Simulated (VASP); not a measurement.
# HfO2 in VASP: a series of runs

HfO2 is run at these levels: PBE; tasks: single point.

Program: VASP 6.6.1. These are calculated values, not measurements. Logs are shortened: lines on timing, memory, paths and dates and some standing lists are left out, and cuts for length are marked.

## Step 1: The cell of the first run

It takes space group Fm-3m (No. 225, cubic). Conventional cell: a = 5.352 Å, b = 5.352 Å, c = 5.352 Å, α = 90.00°, β = 90.00°, γ = 90.00°. Within 3.1 Å of Hf (site symmetry m-3m) lie 8 O at 2.32 Å. O (site symmetry -43m) has 4 Hf at 2.32 Å and 6 O at 2.68 Å within 3.1 Å.

## Step 2: Single point, PBE (strain +0.050 along x and y, +0.050 along z)

INCAR reads:

```
ALGO = Normal ; EDIFF = 1E-7
ENCUT = 520 ; GGA = PE
ISIF = 2 ; ISMEAR = 0
LASPH = T ; LCHARG = F
LREAL = F ; LWAVE = F
NBANDS = 18 ; NELM = 100
PREC = Accurate ; SIGMA = 0.05
```

KPOINTS reads:

```
k-points
0
Gamma
  8 8 8
```

POSCAR reads:

```
HfO2
1.0
    0.0000000000      2.6762460493      2.6762460493
    2.6762460493      0.0000000000      2.6762460493
    2.6762460493      2.6762460493      0.0000000000
Hf O
1 2
Direct
    0.0000000000      0.0000000000      0.0000000000
    0.2500000000      0.2500000000      0.2500000000
    0.7500000000      0.7500000000      0.7500000000
```

Potentials or basis: VASP PAW PBE potentials, release 64 (Hf_pv, O).

Run with:

```bash
> cat potpaw_PBE.64/Hf_pv/POTCAR potpaw_PBE.64/O/POTCAR > POTCAR
> mpirun -np 1 vasp_std > vasp.out
```

OUTCAR:

```text
EDIFF = 1E-7
   ENCUT = 520
   GGA = PE
   ISIF = 2
   ISMEAR = 0
   LASPH = T
   LREAL = F
   NELM = 100
   PREC = Accurate

 ion  position               nearest neighbor table
   1  0.000  0.000  0.000-   2 2.32   3 2.32   3 2.32   3 2.32   3 2.32   2 2.32   2 2.32   2 2.32

   2  0.250  0.250  0.250-   1 2.32   1 2.32   1 2.32   1 2.32
   3  0.750  0.750  0.750-   1 2.32   1 2.32   1 2.32   1 2.32

  LATTYP: Found a face centered cubic cell.
 ALAT       =     5.3524920986

  Lattice vectors:

 A1 = (   0.0000000000,   2.6762460493,   2.6762460493)
 A2 = (   2.6762460493,   0.0000000000,   2.6762460493)
 A3 = (   2.6762460493,   2.6762460493,   0.0000000000)

Analysis of symmetry for initial positions (statically):
=====================================================================
 Subroutine PRICEL returns:
 Original cell was already a primitive cell.

 Routine SETGRP: Setting up the symmetry group for a
 face centered cubic supercell.

 Subroutine GETGRP returns: Found 48 space group operations
 (whereof 48 operations were pure point group operations)
 out of a pool of 48 trial point group operations.

The static configuration has the point symmetry O_h .

Analysis of symmetry for dynamics (positions and initial velocities):
=====================================================================
 Subroutine PRICEL returns:
 Original cell was already a primitive cell.

 Routine SETGRP: Setting up the symmetry group for a
 face centered cubic supercell.

 Subroutine GETGRP returns: Found 48 space group operations
 (whereof 48 operations were pure point group operations)
 out of a pool of 48 trial point group operations.

The dynamic configuration has the point symmetry O_h .

 Subroutine INISYM returns: Found 48 space group operations
 (whereof 48 operations are pure point group operations),
 and found     1 'primitive' translations

----------------------------------------------------------------------------------------

                                     Primitive cell

  volume of cell :      38.3361

  direct lattice vectors                    reciprocal lattice vectors
     0.000000000  2.676246049  2.676246049    -0.186828861  0.186828861  0.186828861
     2.676246049  0.000000000  2.676246049     0.186828861 -0.186828861  0.186828861
     2.676246049  2.676246049  0.000000000     0.186828861  0.186828861 -0.186828861

  length of vectors
     3.784783459  3.784783459  3.784783459     0.323597079  0.323597079  0.323597079

  position of ions in fractional coordinates (direct lattice)
     0.000000000  0.000000000  0.000000000
     0.250000000  0.250000000  0.250000000
     0.750000000  0.750000000  0.750000000

  ion indices of the primitive-cell ions
   primitive index   ion index
                 1           1
                 2           2
                 3           3

----------------------------------------------------------------------------------------

 KPOINTS: k-points

Automatic generation of k-mesh.
 Grid dimensions read from file:
 generate k-points for:    8    8    8

 Generating k-lattice:

  Cartesian coordinates                     Fractional coordinates (reciprocal lattice)
    -0.023353608  0.023353608  0.023353608     0.125000000  0.000000000  0.000000000
     0.023353608 -0.023353608  0.023353608     0.000000000  0.125000000  0.000000000
     0.023353608  0.023353608 -0.023353608     0.000000000  0.000000000  0.125000000

  Length of vectors
     0.040449635  0.040449635  0.040449635

  Shift w.r.t. Gamma in fractional coordinates (k-lattice)
     0.000000000  0.000000000  0.000000000

 Subroutine IBZKPT returns following result:
 ===========================================

 Found     29 irreducible k-points:

 Following reciprocal coordinates:
            Coordinates               Weight
  0.000000  0.000000  0.000000      1.000000
  0.125000  0.000000  0.000000      8.000000
  0.250000  0.000000  0.000000      8.000000
  0.375000  0.000000  0.000000      8.000000
  0.500000  0.000000  0.000000      4.000000
  0.125000  0.125000  0.000000      6.000000
[... 16 lines left out ...]
  0.500000  0.250000  0.125000     48.000000
 -0.375000  0.250000  0.125000     24.000000
 [... further k-points ...]
   k-points           NKPTS =     29   k-points in BZ     NKDIM =     29   number of bands    NBANDS=     18
   number of dos      NEDOS =    301   number of ions     NIONS =      3
   total plane-waves  NPLWV =  21952
   dimension x,y,z NGX =    28 NGY =   28 NGZ =   28
   dimension x,y,z NGXF=    56 NGYF=   56 NGZF=   56
   ions per type =               1   2
   NGX,Y,Z   is equivalent  to a cutoff of  12.30, 12.30, 12.30 a.u.
   NGXF,Y,Z  is equivalent  to a cutoff of  24.60, 24.60, 24.60 a.u.
 SYSTEM =  unknown system
   PREC   = accura    normal or accurate (medium, high low for compatibility)
   ISTART =      0    job   : 0-new  1-cont  2-samecut
   ICHARG =      2    charge: 1-file 2-atom 10-const
   ISPIN  =      1    spin polarized calculation?
   LNONCOLLINEAR =      F non collinear calculations
   LSORBIT =      F    spin-orbit coupling
   LASPH  =      T    aspherical Exc in radial PAW
   ENCUT  =  520.0 eV  38.22 Ry    6.18 a.u.   7.04  7.04  7.04*2*pi/ulx,y,z
   NELM   =    100;   NELMIN=  2; NELMDL= -5     # of ELM steps
   EDIFF  = 0.1E-06   stopping-criterion for ELM
   LREAL  =      F    real-space projection
   EDIFFG = 0.1E-05   stopping-criterion for IOM
   NSW    =      0    number of steps for IOM
   IBRION =     -1    ionic relax: 0-MD 1-quasi-New 2-CG
   NFREE  =      0    steps in history (QN), initial steepest desc. (CG)
   ISIF   =      2    stress and relaxation
   ISYM   =      2    0-nonsym 1-usesym 2-fastsym
   POTIM  = 0.5000    time-step for ionic-motion
   TEBEG  =    0.0;   TEEND  =   0.0 temperature during run
   PSTRESS=    0.0 pullay stress
   NELECT =      22.0000    total number of electrons
   NUPDOWN=      -1.0000    fix difference up-down
   EMIN   =  10.00;   EMAX   =-10.00  energy-range for DOS
   EFERMI =   0.00;   METHOD = LEGACY
   ISMEAR =     0;   SIGMA  =   0.05  broadening in eV -4-tet -1-fermi 0-gaus
   EFERMI_NEDOS =   21; number of points for ismear=-14 and -15
   IALGO  =     38    algorithm
   IMIX   =      4    mixing-type and parameters
     AMIX     =   0.40;   BMIX     =  1.00
     AMIX_MAG =   1.60;   BMIX_MAG =  1.00
  volume/ion in A,a.u.               =      12.78        86.23
  Fermi-wavevector in a.u.,A,eV,Ry     =   1.360441  2.570861 25.181656  1.850800
  Thomas-Fermi vector in A             =   2.487103
   LORBIT       =      0    0 simple, 1 ext, 2 COOP (PROOUT), +10 PAW based schemes
   GGA     = PE    functional components
   LHFCALC =     F    Hartree Fock is set to
   AEXX    =    0.0000 exact exchange contribution
   IVDW    =     0    specifies the selected vdW correction
   LEPSILON=     F    determine dielectric tensor
   LRPA    =     F    only Hartree local field effects (RPA)
 non-spin polarized calculation
 Gauss-broadening in eV      SIGMA  =   0.05
  energy-cutoff  :      520.00
  volume of cell :       38.34
 maximum number of plane-waves:      1056
   NGX = 15   NGY = 15   NGZ = 15

 number of electron      22.0000010 magnetization

 Free energy of the ion-electron system (eV)
  ---------------------------------------------------
  ext. energy  EPLUGINS =         0.00000000
  ---------------------------------------------------
  free energy    TOTEN  =       -29.66422968 eV

  energy without entropy =      -29.66422968  energy(sigma->0) =      -29.66422968

 E-fermi :   3.2814     XC(G=0): -10.9934

 val. band max:        2.9752782631   @ k =   0.5000   0.5000   0.0000
 cond. band min:       6.3252115479   @ k =   0.5000   0.5000   0.0000
 fundamental gap:      3.3499332848
 Fermi energy:         3.2814424889

 k-point     1 :       0.0000    0.0000    0.0000
  band No.  band energies     occupation
      1     -27.4855      2.00000
      2     -27.4855      2.00000
      3     -27.4855      2.00000
      4     -14.8117      2.00000
      5     -12.5338      2.00000
      6      -1.4516      2.00000
[... 10 lines left out ...]
     17      11.4793      0.00000
     18      15.5189      0.00000

 k-point     2 :       0.1250    0.0000    0.0000
  band No.  band energies     occupation
      1     -27.5150      2.00000
      2     -27.4890      2.00000
      3     -27.4890      2.00000
      4     -14.6725      2.00000
      5     -12.6461      2.00000
      6      -1.3288      2.00000
[... 10 lines left out ...]
     17      11.2948      0.00000
     18      15.2193      0.00000

 k-point     3 :       0.2500    0.0000    0.0000
  band No.  band energies     occupation
      1     -27.5849      2.00000
      2     -27.4974      2.00000
      3     -27.4974      2.00000
      4     -14.3272      2.00000
      5     -12.9004      2.00000
      6      -1.0199      2.00000
[... 10 lines left out ...]
     17      10.9451      0.00000
     18      14.1170      0.00000

 k-point     4 :       0.3750    0.0000    0.0000
  band No.  band energies     occupation
      1     -27.6530      2.00000
      2     -27.5058      2.00000
      3     -27.5058      2.00000
      4     -13.9703      2.00000
      5     -13.1282      2.00000
      6      -0.6969      2.00000
[... 10 lines left out ...]
     17      11.3737      0.00000
     18      13.2738      0.00000

 k-point     5 :       0.5000    0.0000    0.0000
  band No.  band energies     occupation
      1     -27.6808      2.00000
      2     -27.5093      2.00000
      3     -27.5093      2.00000
      4     -13.8228      2.00000
      5     -13.2114      2.00000
      6      -0.5626      2.00000
[... 10 lines left out ...]
     17      11.4832      0.00000
     18      13.2476      0.00000

 k-point     6 :       0.1250    0.1250    0.0000
  band No.  band energies     occupation
      1     -27.5170      2.00000
      2     -27.4941      2.00000
      3     -27.4941      2.00000
      4     -14.6248      2.00000
      5     -12.6827      2.00000
      6      -1.3271      2.00000
[... 10 lines left out ...]
     17      11.1887      0.00000
     18      15.1371      0.00000

 k-point     7 :       0.2500    0.1250    0.0000
  band No.  band energies     occupation
      1     -27.5686      2.00000
      2     -27.5036      2.00000
      3     -27.5028      2.00000
      4     -14.3439      2.00000
      5     -12.8868      2.00000
      6      -1.1088      2.00000
[... 10 lines left out ...]
     17      10.9672      0.00000
     18      14.5671      0.00000

 k-point     8 :       0.3750    0.1250    0.0000
  band No.  band energies     occupation
      1     -27.6320      2.00000
      2     -27.5163      2.00000
      3     -27.5120      2.00000
      4     -13.9821      2.00000
      5     -13.1181      2.00000
      6      -0.8346      2.00000
[... 10 lines left out ...]
     17      11.4912      0.00000
     18      13.8171      0.00000
[... 229 lines left out ...]
     17      13.4509      0.00000
     18      15.0110      0.00000

 k-point    20 :      -0.3750    0.3750    0.0000
  band No.  band energies     occupation
      1     -27.6503      2.00000
      2     -27.5901      2.00000
      3     -27.5325      2.00000
      4     -13.4526      2.00000
      5     -13.3810      2.00000
      6      -1.9871      2.00000
[... 10 lines left out ...]
     17      14.3672      0.00000
     18      14.5113      0.00000

 k-point    21 :       0.5000    0.5000    0.0000
  band No.  band energies     occupation
      1     -27.6912      2.00000
      2     -27.5436      2.00000
      3     -27.5436      2.00000
      4     -13.4269      2.00000
      5     -13.3859      2.00000
      6      -2.5147      2.00000
[... 10 lines left out ...]
     17      14.3074      0.00000
     18      14.5337      0.00000

 k-point    22 :       0.3750    0.2500    0.1250
  band No.  band energies     occupation
      1     -27.6061      2.00000
      2     -27.5299      2.00000
      3     -27.5080      2.00000
      4     -14.0486      2.00000
      5     -13.0762      2.00000
      6      -1.0784      2.00000
[... 10 lines left out ...]
     17      11.2241      0.00000
     18      14.4608      0.00000

 k-point    23 :       0.5000    0.2500    0.1250
  band No.  band energies     occupation
      1     -27.6403      2.00000
      2     -27.5545      2.00000
      3     -27.5174      2.00000
      4     -13.7424      2.00000
      5     -13.2487      2.00000
      6      -1.0872      2.00000
[... 10 lines left out ...]
     17      12.3340      0.00000
     18      14.0989      0.00000

 k-point    24 :      -0.3750    0.2500    0.1250
  band No.  band energies     occupation
      1     -27.6540      2.00000
      2     -27.5641      2.00000
      3     -27.5222      2.00000
      4     -13.6176      2.00000
      5     -13.3099      2.00000
      6      -1.0943      2.00000
[... 10 lines left out ...]
     17      12.9814      0.00000
     18      13.7209      0.00000

 [... further k-points ...]
[... 5 lines left out ...]
  --------------------------------------------------------------------------------------
  -------------------------------------------------------------------------------------
  Total       -6.8922723     -6.8922723     -6.8922723      0.0000000      0.0000000     -0.0000000
  in kB     -288.0480199   -288.0480199   -288.0480199      0.0000000      0.0000000     -0.0000000
  external PRESSURE =    -288.0480199 kB  Pullay stress =       0.0000000 kB

 VOLUME and BASIS-vectors are now :
 -----------------------------------------------------------------------------
  energy-cutoff  :      520.00
  volume of cell :       38.34
      direct lattice vectors                 reciprocal lattice vectors
     0.000000000  2.676246049  2.676246049    -0.186828861  0.186828861  0.186828861
     2.676246049  0.000000000  2.676246049     0.186828861 -0.186828861  0.186828861
     2.676246049  2.676246049  0.000000000     0.186828861  0.186828861 -0.186828861

 POSITION                                       TOTAL-FORCE (eV/Angst)
 -----------------------------------------------------------------------------------
      0.00000      0.00000      0.00000        -0.000000     -0.000000     -0.000000
      1.33812      1.33812      1.33812         0.000000      0.000000      0.000000
      4.01437      4.01437      4.01437        -0.000000     -0.000000     -0.000000
 -----------------------------------------------------------------------------------
    total drift:                                0.000000      0.000000      0.000000

  FREE ENERGIE OF THE ION-ELECTRON SYSTEM (eV)
  ---------------------------------------------------
  free  energy   TOTEN  =       -29.6642296783 eV

  energy  without entropy=      -29.6642296783  energy(sigma->0) =      -29.66422968
```

Run time: 12 s. Hardware: 1 thread of AMD EPYC 9R45 (Zen 5), shared host; peak memory 0.14 GiB.

Results:

- Free energy: -29.6642 eV
- Pressure: -28.8 GPa
- Band gap on the k mesh: 3.35 eV, direct

Caveat: the cell differs from its parent crystal (strain +0.050 along x and y, +0.050 along z); spin-orbit coupling is left out, which moves the levels of the heavy elements. A k mesh can miss the band edges.

[end of part 1 of 2]
